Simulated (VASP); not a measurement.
# Sc5Te2Os (P1) in VASP: further runs

The runs below take Sc5Te2Os through single point, with PBEsol.

Program: VASP 6.6.1. These are calculated values, not measurements. Logs are shortened: lines on timing, memory, paths and dates and some standing lists are left out, and cuts for length are marked.

## Step 1: The cell of the first run

The typed cell holds 8 atoms: a = 7.589 Å, b = 7.629 Å, c = 3.849 Å, α = 90.01°, β = 90.07°, γ = 120.01°.

## Step 2: Single point, PBEsol

Contents of INCAR:

```
SYSTEM = Sc5Te2Os
PREC = Accurate
ENCUT = 520
EDIFF = 1E-6
ISMEAR = 1
SIGMA = 0.15
LREAL = .False.
LASPH = .True.
NELM = 100
ALGO = Normal
ISIF = 2
LWAVE = .False.
LCHARG = .False.
GGA = PS
NBANDS = 48
```

Contents of KPOINTS:

```
regular mesh
0
Gamma
  2 2 4
  0 0 0
```

Contents of POSCAR:

```
Sc5Te2Os
1.0
    7.5891310000     -0.0121760000     -0.0046980000
   -3.8051110000      6.6126740000     -0.0004020000
   -0.0023800000     -0.0016090000      3.8491980000
Te Os Sc
2 1 5
Direct
    0.3453603744      0.6747106070      0.9820886680
    0.6748734110      0.3213497883      1.0025674797
    0.9955002829      0.0213624123      0.5217259408
    0.6170567048      1.0071567202      0.4659884499
    0.4138602533      0.3962274410      0.4572621619
    0.9748985861      0.5889431800      0.5201298631
    0.2540981573      0.0024349939      0.9881429150
    0.7468246604      0.7397321486      0.9870783354
```

Potentials or basis: VASP PAW PBE potentials, release 64 (Te, Os, Sc_sv).

Started as:

```sh
cat potpaw_PBE.64/Te/POTCAR potpaw_PBE.64/Os/POTCAR potpaw_PBE.64/Sc_sv/POTCAR > POTCAR
mpirun -np 1 vasp_std > vasp.out
```

OUTCAR:

```text
SYSTEM = Sc5Te2Os
   PREC = Accurate
   ENCUT = 520
   EDIFF = 1E-6
   ISMEAR = 1
   LREAL = .False.
   LASPH = .True.
   NELM = 100
   ISIF = 2
   GGA = PS

 ion  position               nearest neighbor table
   1  0.345  0.675  0.982-   8 2.83   7 2.91   4 2.99   5 3.04   4 3.07   6 3.11   5 3.16   6 3.29

   2  0.675  0.321  0.003-   4 2.84   6 2.86   7 2.89   5 2.91   6 2.94   8 2.96   4 3.02   5 3.13

   3  0.996  0.021  0.522-   8 2.71   7 2.71   4 2.83   8 2.89   7 2.90   5 3.04   6 3.22
   4  0.617  0.007  0.466-   3 2.83   2 2.84   1 2.99   2 3.02   1 3.07   8 3.25   7 3.30   8 3.34
                             7 3.40
   5  0.414  0.396  0.457-   2 2.91   1 3.04   3 3.04   2 3.13   8 3.15   1 3.16   7 3.18   8 3.28
                             7 3.32
   6  0.975  0.589  0.520-   2 2.86   2 2.94   8 3.09   1 3.11   3 3.22   8 3.24   1 3.29   7 3.32

   7  0.254  0.002  0.988-   3 2.71   2 2.89   3 2.90   1 2.91   5 3.18   4 3.30   6 3.32   5 3.32
                             8 3.33   4 3.40
   8  0.747  0.740  0.987-   3 2.71   1 2.83   3 2.89   2 2.96   6 3.09   5 3.15   6 3.24   4 3.25
                             5 3.28   7 3.33   4 3.34

  LATTYP: Found a triclinic cell.
 ALAT       =     7.6082460014
 B/A-ratio  =     0.9974890691
 C/A-ratio  =     0.5059246338
 COS(alpha) =     0.0012366810
 COS(beta)  =     0.0013404884
 COS(gamma) =     0.4959655273

  Lattice vectors:

 A1 = (   3.7840200000,   6.6004980000,  -0.0051000000)
 A2 = (   7.5891310000,  -0.0121760000,  -0.0046980000)
 A3 = (   0.0023800000,   0.0016090000,  -3.8491980000)

Analysis of symmetry for initial positions (statically):
=====================================================================
 Subroutine PRICEL returns:
 Original cell was already a primitive cell.

 Routine SETGRP: Setting up the symmetry group for a
 triclinic supercell.

 Subroutine GETGRP returns: Found  1 space group operations
 (whereof  1 operations were pure point group operations)
 out of a pool of  2 trial point group operations.

The static configuration has the point symmetry C_1 .

Analysis of symmetry for dynamics (positions and initial velocities):
=====================================================================
 Subroutine PRICEL returns:
 Original cell was already a primitive cell.

[... 101 lines left out ...]
   LNONCOLLINEAR =      F non collinear calculations
   LSORBIT =      F    spin-orbit coupling
   LASPH  =      T    aspherical Exc in radial PAW
   ENCUT  =  520.0 eV  38.22 Ry    6.18 a.u.  14.11 14.19  7.16*2*pi/ulx,y,z
   NELM   =    100;   NELMIN=  2; NELMDL= -5     # of ELM steps
   EDIFF  = 0.1E-05   stopping-criterion for ELM
   LREAL  =      F    real-space projection
[... 7 lines left out ...]
   TEBEG  =    0.0;   TEEND  =   0.0 temperature during run
   PSTRESS=    0.0 pullay stress
   NELECT =      75.0000    total number of electrons
   NUPDOWN=      -1.0000    fix difference up-down
   EMIN   =  10.00;   EMAX   =-10.00  energy-range for DOS
   EFERMI =   0.00;   METHOD = LEGACY
   ISMEAR =     1;   SIGMA  =   0.15  broadening in eV -4-tet -1-fermi 0-gaus
   EFERMI_NEDOS =   21; number of points for ismear=-14 and -15
   IALGO  =     38    algorithm
   IMIX   =      4    mixing-type and parameters
     AMIX     =   0.40;   BMIX     =  1.00
     AMIX_MAG =   1.60;   BMIX_MAG =  1.00
  volume/ion in A,a.u.               =      24.12       162.80
  Fermi-wavevector in a.u.,A,eV,Ry     =   1.194674  2.257606 19.418845  1.427245
  Thomas-Fermi vector in A             =   2.330658
   LORBIT       =      0    0 simple, 1 ext, 2 COOP (PROOUT), +10 PAW based schemes
   GGA     = PS    functional components
   LHFCALC =     F    Hartree Fock is set to
   AEXX    =    0.0000 exact exchange contribution
   IVDW    =     0    specifies the selected vdW correction
   LEPSILON=     F    determine dielectric tensor
   LRPA    =     F    only Hartree local field effects (RPA)
 non-spin polarized calculation
 Methfessel and Paxton  Order N= 1 SIGMA  =   0.15
  energy-cutoff  :      520.00
  volume of cell :      192.99
 maximum number of plane-waves:      5220
   NGX = 29   NGY = 29   NGZ = 15

 number of electron      75.0000003 magnetization

 Free energy of the ion-electron system (eV)
  ---------------------------------------------------
  ext. energy  EPLUGINS =         0.00000000
  ---------------------------------------------------
  free energy    TOTEN  =       -55.86824221 eV

  energy without entropy =      -55.86883423  energy(sigma->0) =      -55.86843955

 E-fermi :   5.4159     XC(G=0): -10.2770

 val. band max:        5.3500864425   @ k =   0.5000   0.5000   0.2500
 cond. band min:       5.4181246542   @ k =  -0.0000   0.5000   0.2500
 fundamental gap:      0.0680382117
 Fermi energy:         5.4159300229

 k-point     1 :       0.0000    0.0000    0.0000
  band No.  band energies     occupation
      1     -44.3387      2.00000
      2     -44.2766      2.00000
      3     -44.0842      2.00000
      4     -43.6968      2.00000
      5     -43.5200      2.00000
      6     -23.1398      2.00000
[... 601 lines left out ...]
     47       7.4679     -0.00000
     48       7.6331     -0.00000

------------------------ aborting loop because EDIFF is reached ----------------------------------------

  FORCE on cell =-STRESS in cart. coord.  units (eV):
  Direction    XX          YY          ZZ          XY          YZ          ZX
  --------------------------------------------------------------------------------------
  -------------------------------------------------------------------------------------
  Total       -6.9864023     -6.0352737     -5.7602555     -0.7664846     -0.2880088     -0.6822608
  in kB      -57.9997512    -50.1036674    -47.8205193     -6.3632057     -2.3909931     -5.6639966
  external PRESSURE =     -51.9746460 kB  Pullay stress =       0.0000000 kB

 VOLUME and BASIS-vectors are now :
 -----------------------------------------------------------------------------
  energy-cutoff  :      520.00
  volume of cell :      192.99
      direct lattice vectors                 reciprocal lattice vectors
     7.589131000 -0.012176000 -0.004698000     0.131889224  0.075892624  0.000113272
    -3.805111000  6.612674000 -0.000402000     0.000242888  0.151364523  0.000063422
    -0.002380000 -0.001609000  3.849198000     0.000160998  0.000108436  0.259794523

 POSITION                                       TOTAL-FORCE (eV/Angst)
 -----------------------------------------------------------------------------------
      0.05130      4.45586      3.77836        -0.561682     -0.589064     -0.096874
      3.89892      2.11676      0.00658         0.217772      0.175749     -0.397936
      7.47245      0.12830      2.00354         0.828855     -1.155599     -0.328095
      4.65458      0.03906      1.79078         0.893074     -0.001254      0.574405
      1.63206      2.61435      1.75799        -1.156341     -0.431500      0.677983
      5.15640      3.88178      1.99727         0.520888      0.836804     -0.583264
      1.91677      0.01142      3.80236        -2.098975     -0.467664      0.044991
      2.85064      4.88093      3.79565         1.356408      1.632528      0.108791
 -----------------------------------------------------------------------------------
    total drift:                               -0.000039     -0.000211     -0.000094

  FREE ENERGIE OF THE ION-ELECTRON SYSTEM (eV)
  ---------------------------------------------------
  free  energy   TOTEN  =       -55.8682422116 eV

  energy  without entropy=      -55.8688342315  energy(sigma->0) =      -55.86843955
```

It took 1.7 min on 1 thread of Intel Xeon 6975P-C (Granite Rapids), shared host; peak memory 0.36 GiB.

What came out:

```yaml
Free_energy: -55.8682 eV
Pressure: -5.2 GPa
Largest_force: 2.151 eV/Å
Band_gap_on_the_k_mesh: zero (an odd number of electrons rules out a gap without spin polarisation)
```

Forces on the atoms (eV/Å):
```
Te  -0.562 -0.589 -0.097
Te   0.218  0.176 -0.398
Os   0.829 -1.156 -0.328
Sc   0.893 -0.001  0.574
Sc  -1.156 -0.431  0.678
Sc   0.521  0.837 -0.583
Sc  -2.099 -0.468  0.045
Sc   1.356  1.633  0.109
```

Levels at points of the mesh, in eV from the Fermi level:
| k point | band 34 | band 35 | band 36 | band 37 | band 38 | band 39 | band 40 | band 41 |
| --- | --- | --- | --- | --- | --- | --- | --- | --- |
| (0.00, 0.00, 0.00) | -1.00 | -0.85 | -0.76 | -0.68 | 0.35 | 0.62 | 0.78 | 0.86 |
| (0.50, 0.00, 0.00) | -1.10 | -1.07 | -0.71 | -0.51 | -0.30 | 0.39 | 0.91 | 1.08 |
| (0.00, 0.50, 0.00) | -1.04 | -0.77 | -0.68 | -0.33 | -0.22 | 0.33 | 0.68 | 0.76 |
| (0.50, 0.50, 0.00) | -1.02 | -0.75 | -0.55 | -0.45 | -0.35 | 0.36 | 0.59 | 0.77 |
| (0.00, 0.00, 0.50) | -0.74 | -0.52 | -0.36 | -0.08 | 0.08 | 0.24 | 0.48 | 0.70 |
| (0.50, 0.00, 0.50) | -0.98 | -0.64 | -0.60 | -0.29 | -0.18 | 0.00 | 0.22 | 0.32 |
| (0.00, 0.50, 0.50) | -0.92 | -0.82 | -0.74 | -0.22 | 0.08 | 0.15 | 0.37 | 0.70 |
| (0.50, 0.50, 0.50) | -0.82 | -0.76 | -0.72 | -0.32 | 0.07 | 0.20 | 0.36 | 0.58 |

Caveat: the k points lie up to 0.48 Å⁻¹ apart, too coarse for converged energies and pressures of a metal; the PAW data sets were made with another functional, which shifts forces and pressure a little; spin-orbit coupling is left out, which moves the levels of the heavy elements.

## Step 3: Single point, PBEsol

Contents of INCAR:

```
SYSTEM = Sc5Te2Os
ALGO     = Normal         ! electronic algorithm
EDIFF    = 1E-7           ! SCF threshold, eV
ENCUT    = 520            ! plane-wave cutoff, eV
GGA      = PS             ! functional
ISIF     = 2              ! what is computed and relaxed
ISMEAR   = 1              ! smearing method
LASPH    = .TRUE.         ! aspherical terms in the spheres
LCHARG   = .FALSE.        ! write CHGCAR
LREAL    = .FALSE.        ! projectors in reciprocal space
LWAVE    = .FALSE.        ! write WAVECAR
NBANDS   = 48             ! bands
NELM     = 100            ! most SCF steps
PREC     = Accurate       ! precision mode
SIGMA    = 0.15           ! smearing width, eV
```

Contents of KPOINTS:

```
k-points
0
G
  2 2 4
  0 0 0
```

Contents of POSCAR:

```
Sc5Te2Os
1.0
    7.5891310000     -0.0121760000     -0.0046980000
   -3.8051110000      6.6126740000     -0.0004020000
   -0.0023800000     -0.0016090000      3.8491980000
Te Os Sc
2 1 5
Direct
    0.3482684501      0.6725750486      0.9807459996
    0.6745567859      0.3229705004      1.0038703912
    0.9937000995      0.0194157430      0.5181396769
    0.6182431853      1.0160413137      0.4724976359
    0.4176442031      0.3938833509      0.4549148767
    0.9742176954      0.5903688084      0.5142295104
    0.2503616369      0.0028022596      0.9757776361
    0.7564365768      0.7520293243      0.9958908466
```

Potentials or basis: VASP PAW PBE potentials, release 64 (Te, Os, Sc_sv).

Started as:

```sh
cat potpaw_PBE.64/Te/POTCAR potpaw_PBE.64/Os/POTCAR potpaw_PBE.64/Sc_sv/POTCAR > POTCAR
mpirun -np 1 vasp_std > vasp.out
```

Wall time 1.9 min (1 thread of Intel Xeon 6975P-C (Granite Rapids), shared host); peak memory 0.36 GiB.

Results (log left out):

```yaml
Free_energy: -56.0196 eV
Pressure: -4.8 GPa
Largest_force: 1.858 eV/Å
Band_gap_on_the_k_mesh: zero (an odd number of electrons rules out a gap without spin polarisation)
```

Forces on the atoms (eV/Å):
```
Te  -0.639 -0.387 -0.066
Te   0.213  0.338 -0.577
Os   0.845 -0.957 -0.383
Sc   0.939 -0.316  0.483
Sc  -1.293 -0.273  0.761
Sc   0.584  0.835 -0.441
Sc  -1.777 -0.492  0.226
Sc   1.128  1.252 -0.003
```

Stress tensor (GPa, compression positive):
```
-5.60 -0.21 -0.62
-0.21 -5.02 -0.29
-0.62 -0.29 -3.89
```

Levels at points of the mesh, in eV from the Fermi level:
| k point | band 35 | band 36 | band 37 | band 38 | band 39 | band 40 |
| --- | --- | --- | --- | --- | --- | --- |
| (0.00, 0.00, 0.00) | -0.85 | -0.75 | -0.70 | 0.41 | 0.62 | 0.75 |
| (0.50, 0.00, 0.00) | -1.07 | -0.72 | -0.51 | -0.34 | 0.39 | 0.95 |
| (0.00, 0.50, 0.00) | -0.73 | -0.70 | -0.34 | -0.27 | 0.32 | 0.68 |
| (0.50, 0.50, 0.00) | -0.78 | -0.55 | -0.46 | -0.34 | 0.33 | 0.60 |
| (0.00, 0.00, 0.50) | -0.57 | -0.39 | -0.05 | 0.10 | 0.25 | 0.48 |
| (0.50, 0.00, 0.50) | -0.64 | -0.60 | -0.26 | -0.20 | 0.00 | 0.20 |
| (0.00, 0.50, 0.50) | -0.81 | -0.78 | -0.22 | 0.10 | 0.18 | 0.32 |
| (0.50, 0.50, 0.50) | -0.81 | -0.72 | -0.30 | 0.04 | 0.19 | 0.34 |

Caveat: the k points lie up to 0.48 Å⁻¹ apart, too coarse for converged energies and pressures of a metal; the PAW data sets were made with another functional, which shifts forces and pressure a little; spin-orbit coupling is left out, which moves the levels of the heavy elements.

The gap in the log of VASP goes by the Fermi energy; the results here count the filled bands.